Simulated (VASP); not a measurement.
# IrOs (P-6m2) in VASP: single point with LDA

Aim: the single point of IrOs with LDA.

All numbers are computed with VASP 6.6.1; they aren't measurements. Logs are shortened: lines on timing, memory, paths and dates and some standing lists are left out, and cuts for length are marked.

### Step 1. The cell of the first run

The structure is hexagonal, space group P-6m2 (No. 187). The conventional cell has a = 2.705 Å, b = 2.705 Å, c = 4.347 Å, α = 90.00°, β = 90.00°, γ = 120.00°. Within 3.5 Å of Os (site symmetry -6m2) lie 6 Ir at 2.68 Å and 6 Os at 2.71 Å. Ir (site symmetry -6m2) has 6 Os at 2.68 Å and 6 Ir at 2.71 Å within 3.5 Å.

### Step 2. Single point, LDA

INCAR reads:

```
ALGO = Normal
EDIFF = 1E-6
ENCUT = 600
GGA_COMPAT = False
ISIF = 2
ISMEAR = 0
LASPH = True
LCHARG = False
LREAL = False
LWAVE = False
NBANDS = 16
NELM = 120
PREC = Accurate
SIGMA = 0.1
```

KPOINTS reads:

```
k-points
0
Gamma
  9 9 5
```

POSCAR reads:

```
IrOs
1.0
    2.7052090747      0.0000002846      0.0000000000
   -1.3526047839      2.3427796389      0.0000000000
    0.0000000000      0.0000000000      4.3468776991
Os Ir
1 1
Direct
    0.3333333333      0.6666666667      0.0000000000
    0.6666666667      0.3333333333      0.5000000000
```

Potentials or basis: VASP PAW LDA potentials, release 64 (Os, Ir).

On the command line:

```bash
cat potpaw_LDA.64/Os/POTCAR potpaw_LDA.64/Ir/POTCAR > POTCAR
mpirun -np 1 vasp_std > vasp.out
```

OUTCAR:

```text
EDIFF = 1E-6
   ENCUT = 600
   ISIF = 2
   ISMEAR = 0
   LASPH = True
   LREAL = False
   NELM = 120
   PREC = Accurate

 ion  position               nearest neighbor table
   1  0.333  0.667  0.000-   2 2.68   2 2.68   2 2.68   2 2.68   2 2.68   2 2.68
   2  0.667  0.333  0.500-   1 2.68   1 2.68   1 2.68   1 2.68   1 2.68   1 2.68

  LATTYP: Found a hexagonal cell.
 ALAT       =     2.7052090747
 C/A-ratio  =     1.6068546198

  Lattice vectors:

 A1 = (   2.7052090747,   0.0000002846,   0.0000000000)
 A2 = (  -1.3526047839,   2.3427796389,   0.0000000000)
 A3 = (   0.0000000000,   0.0000000000,   4.3468776991)

Analysis of symmetry for initial positions (statically):
=====================================================================
 Subroutine PRICEL returns:
 Original cell was already a primitive cell.

 Routine SETGRP: Setting up the symmetry group for a
 hexagonal supercell.

 Subroutine GETGRP returns: Found 12 space group operations
 (whereof 12 operations were pure point group operations)
 out of a pool of 24 trial point group operations.

The static configuration has the point symmetry D_3h.

Analysis of symmetry for dynamics (positions and initial velocities):
=====================================================================
 Subroutine PRICEL returns:
 Original cell was already a primitive cell.

 Routine SETGRP: Setting up the symmetry group for a
 hexagonal supercell.

 Subroutine GETGRP returns: Found 12 space group operations
 (whereof 12 operations were pure point group operations)
 out of a pool of 24 trial point group operations.

The dynamic configuration has the point symmetry D_3h.

 Subroutine INISYM returns: Found 12 space group operations
 (whereof 12 operations are pure point group operations),
 and found     1 'primitive' translations

----------------------------------------------------------------------------------------

                                     Primitive cell

  volume of cell :      27.5492

  direct lattice vectors                    reciprocal lattice vectors
     2.705209075  0.000000285  0.000000000     0.369657173  0.213421720  0.000000000
    -1.352604784  2.342779639  0.000000000    -0.000000045  0.426843363  0.000000000
     0.000000000  0.000000000  4.346877699     0.000000000  0.000000000  0.230050181

  length of vectors
     2.705209075  2.705209075  4.346877699     0.426843363  0.426843363  0.230050181

  position of ions in fractional coordinates (direct lattice)
     0.333333333  0.666666667  0.000000000
     0.666666667  0.333333333  0.500000000

  ion indices of the primitive-cell ions
   primitive index   ion index
                 1           1
                 2           2

----------------------------------------------------------------------------------------

 KPOINTS: k-points

Automatic generation of k-mesh.
 Grid dimensions read from file:
 generate k-points for:    9    9    5

 Generating k-lattice:

  Cartesian coordinates                     Fractional coordinates (reciprocal lattice)
     0.041073019  0.023713524  0.000000000     0.111111111  0.000000000  0.000000000
    -0.000000005  0.047427040  0.000000000     0.000000000  0.111111111  0.000000000
     0.000000000  0.000000000  0.046010036     0.000000000  0.000000000  0.200000000

  Length of vectors
     0.047427040  0.047427040  0.046010036

  Shift w.r.t. Gamma in fractional coordinates (k-lattice)
     0.000000000  0.000000000  0.000000000

 Subroutine IBZKPT returns following result:
 ===========================================

 Found     36 irreducible k-points:

 Following reciprocal coordinates:
            Coordinates               Weight
  0.000000  0.000000  0.000000      1.000000
  0.111111  0.000000  0.000000      6.000000
  0.222222 -0.000000  0.000000      6.000000
  0.333333  0.000000  0.000000      6.000000
  0.444444 -0.000000  0.000000      6.000000
  0.111111  0.111111  0.000000      6.000000
[... 16 lines left out ...]
  0.333333  0.222222  0.200000     24.000000
  0.333333  0.333333  0.200000      4.000000
 [... further k-points ...]
   k-points           NKPTS =     36   k-points in BZ     NKDIM =     36   number of bands    NBANDS=     16
   number of dos      NEDOS =    301   number of ions     NIONS =      2
   total plane-waves  NPLWV =  20736
   dimension x,y,z NGX =    24 NGY =   24 NGZ =   36
   dimension x,y,z NGXF=    48 NGYF=   48 NGZF=   72
   ions per type =               1   1
   NGX,Y,Z   is equivalent  to a cutoff of  14.75, 14.75, 13.77 a.u.
   NGXF,Y,Z  is equivalent  to a cutoff of  29.50, 29.50, 27.54 a.u.
 SYSTEM =  unknown system
   PREC   = accura    normal or accurate (medium, high low for compatibility)
   ISTART =      0    job   : 0-new  1-cont  2-samecut
   ICHARG =      2    charge: 1-file 2-atom 10-const
   ISPIN  =      1    spin polarized calculation?
   LNONCOLLINEAR =      F non collinear calculations
   LSORBIT =      F    spin-orbit coupling
   LASPH  =      T    aspherical Exc in radial PAW
   ENCUT  =  600.0 eV  44.10 Ry    6.64 a.u.   5.40  5.40  8.68*2*pi/ulx,y,z
   NELM   =    120;   NELMIN=  2; NELMDL= -5     # of ELM steps
   EDIFF  = 0.1E-05   stopping-criterion for ELM
   LREAL  =      F    real-space projection
   EDIFFG = 0.1E-04   stopping-criterion for IOM
   NSW    =      0    number of steps for IOM
   IBRION =     -1    ionic relax: 0-MD 1-quasi-New 2-CG
   NFREE  =      0    steps in history (QN), initial steepest desc. (CG)
   ISIF   =      2    stress and relaxation
   ISYM   =      2    0-nonsym 1-usesym 2-fastsym
   POTIM  = 0.5000    time-step for ionic-motion
   TEBEG  =    0.0;   TEEND  =   0.0 temperature during run
   PSTRESS=    0.0 pullay stress
   NELECT =      17.0000    total number of electrons
   NUPDOWN=      -1.0000    fix difference up-down
   EMIN   =  10.00;   EMAX   =-10.00  energy-range for DOS
   EFERMI =   0.00;   METHOD = LEGACY
   ISMEAR =     0;   SIGMA  =   0.10  broadening in eV -4-tet -1-fermi 0-gaus
   EFERMI_NEDOS =   21; number of points for ismear=-14 and -15
   IALGO  =     38    algorithm
   IMIX   =      4    mixing-type and parameters
     AMIX     =   0.40;   BMIX     =  1.00
     AMIX_MAG =   1.60;   BMIX_MAG =  1.00
  volume/ion in A,a.u.               =      13.77        92.96
  Fermi-wavevector in a.u.,A,eV,Ry     =   1.393760  2.633824 26.430216  1.942566
  Thomas-Fermi vector in A             =   2.517375
   LORBIT       =      0    0 simple, 1 ext, 2 COOP (PROOUT), +10 PAW based schemes
   GGA     = CA    functional components
   LHFCALC =     F    Hartree Fock is set to
   AEXX    =    0.0000 exact exchange contribution
   IVDW    =     0    specifies the selected vdW correction
   LEPSILON=     F    determine dielectric tensor
   LRPA    =     F    only Hartree local field effects (RPA)
 non-spin polarized calculation
 Gauss-broadening in eV      SIGMA  =   0.10
  energy-cutoff  :      600.00
  volume of cell :       27.55
 maximum number of plane-waves:       942
 NGX is ok and might be reduce to    24

 number of electron      17.0000000 magnetization

 Free energy of the ion-electron system (eV)
  ---------------------------------------------------
  ext. energy  EPLUGINS =         0.00000000
  ---------------------------------------------------
  free energy    TOTEN  =       -22.89954213 eV

  energy without entropy =      -22.89454847  energy(sigma->0) =      -22.89704530

 E-fermi :  10.4599     XC(G=0): -14.2827

 val. band max:       10.4518467458   @ k =   0.3333   0.2222   0.0000
 cond. band min:      10.5583724345   @ k =   0.2222   0.1111   0.4000
 fundamental gap:      0.1065256888
 Fermi energy:        10.4599276981

 k-point     1 :       0.0000    0.0000    0.0000
  band No.  band energies     occupation
      1      -0.9986      2.00000
      2       2.0557      2.00000
      3       6.5019      2.00000
      4       6.5019      2.00000
      5       6.6895      2.00000
      6       7.6339      2.00000
[... 8 lines left out ...]
     15      26.8411      0.00000
     16      28.0452      0.00000

 k-point     2 :       0.1111    0.0000    0.0000
  band No.  band energies     occupation
      1      -0.5022      2.00000
      2       2.4869      2.00000
      3       5.8844      2.00000
      4       6.9191      2.00000
      5       7.0590      2.00000
      6       7.3712      2.00000
[... 8 lines left out ...]
     15      27.4606      0.00000
     16      28.8360      0.00000

 k-point     3 :       0.2222   -0.0000    0.0000
  band No.  band energies     occupation
      1       0.7957      2.00000
      2       3.2754      2.00000
      3       5.3704      2.00000
      4       5.5832      2.00000
      5       6.6872      2.00000
      6       7.2013      2.00000
[... 8 lines left out ...]
     15      26.9183      0.00000
     16      27.7035      0.00000

 k-point     4 :       0.3333    0.0000    0.0000
  band No.  band energies     occupation
      1       2.1645      2.00000
      2       3.1299      2.00000
      3       4.1713      2.00000
      4       5.8934      2.00000
      5       6.6236      2.00000
      6       6.9703      2.00000
[... 8 lines left out ...]
     15      24.6608      0.00000
     16      25.1577      0.00000
[... 324 lines left out ...]
 k-point    22 :       0.2222    0.2222    0.2000
  band No.  band energies     occupation
      1       3.2132      2.00000
      2       3.6972      2.00000
      3       4.5310      2.00000
      4       4.8626      2.00000
      5       6.3166      2.00000
      6       6.8669      2.00000
[... 8 lines left out ...]
     15      23.5686      0.00000
     16      26.1834      0.00000

 k-point    23 :       0.3333    0.2222    0.2000
  band No.  band energies     occupation
      1       3.2153      2.00000
      2       4.1117      2.00000
      3       4.3559      2.00000
      4       4.9725      2.00000
      5       6.0944      2.00000
      6       6.9713      2.00000
[... 8 lines left out ...]
     15      22.9140      0.00000
     16      25.5019      0.00000

 k-point    24 :       0.3333    0.3333    0.2000
  band No.  band energies     occupation
      1       3.6571      2.00000
      2       4.2386      2.00000
      3       4.3467      2.00000
      4       5.2538      2.00000
      5       6.0032      2.00000
      6       6.5951      2.00000
[... 8 lines left out ...]
     15      22.8627      0.00000
     16      23.3565      0.00000

 [... further k-points ...]

------------------------ aborting loop because EDIFF is reached ----------------------------------------

  FORCE on cell =-STRESS in cart. coord.  units (eV):
  Direction    XX          YY          ZZ          XY          YZ          ZX
  --------------------------------------------------------------------------------------
  -------------------------------------------------------------------------------------
  Total        0.3473467      0.3473467      0.3548350     -0.0000000      0.0000000      0.0000000
  in kB       20.2005888     20.2005888     20.6360858     -0.0000000      0.0000000      0.0000000
  external PRESSURE =      20.3457545 kB  Pullay stress =       0.0000000 kB

 VOLUME and BASIS-vectors are now :
 -----------------------------------------------------------------------------
  energy-cutoff  :      600.00
  volume of cell :       27.55
      direct lattice vectors                 reciprocal lattice vectors
     2.705209075  0.000000285  0.000000000     0.369657173  0.213421720  0.000000000
    -1.352604784  2.342779639  0.000000000    -0.000000045  0.426843363  0.000000000
     0.000000000  0.000000000  4.346877699     0.000000000  0.000000000  0.230050181

 POSITION                                       TOTAL-FORCE (eV/Angst)
 -----------------------------------------------------------------------------------
     -0.00000      1.56185      0.00000        -0.000000      0.000000      0.000000
      1.35260      0.78093      2.17344         0.000000     -0.000000      0.000000
 -----------------------------------------------------------------------------------
    total drift:                               -0.000000      0.000000      0.000000

  FREE ENERGIE OF THE ION-ELECTRON SYSTEM (eV)
  ---------------------------------------------------
  free  energy   TOTEN  =       -22.8995421319 eV

  energy  without entropy=      -22.8945484746  energy(sigma->0) =      -22.89704530
```

Wall time 23 s (1 thread of Intel Xeon 8481C, shared host); peak memory 0.16 GiB.

Results:

| Item | Value |
| --- | --- |
| Free energy | -22.8995 eV |
| Pressure | 2.0 GPa |
| Band gap on the k mesh | zero (an odd number of electrons rules out a gap without spin polarisation) |

Levels at points of the mesh, in eV from the Fermi level:
| k point | band 6 | band 7 | band 8 | band 9 | band 10 | band 11 |
| --- | --- | --- | --- | --- | --- | --- |
| (0.00, 0.00, 0.00) | -2.83 | -2.83 | -2.33 | -2.33 | -0.60 | 0.89 |

Caveat: spin-orbit coupling is left out, which moves the levels of the heavy elements.

The gap in the log of VASP goes by the Fermi energy; the results here count the filled bands.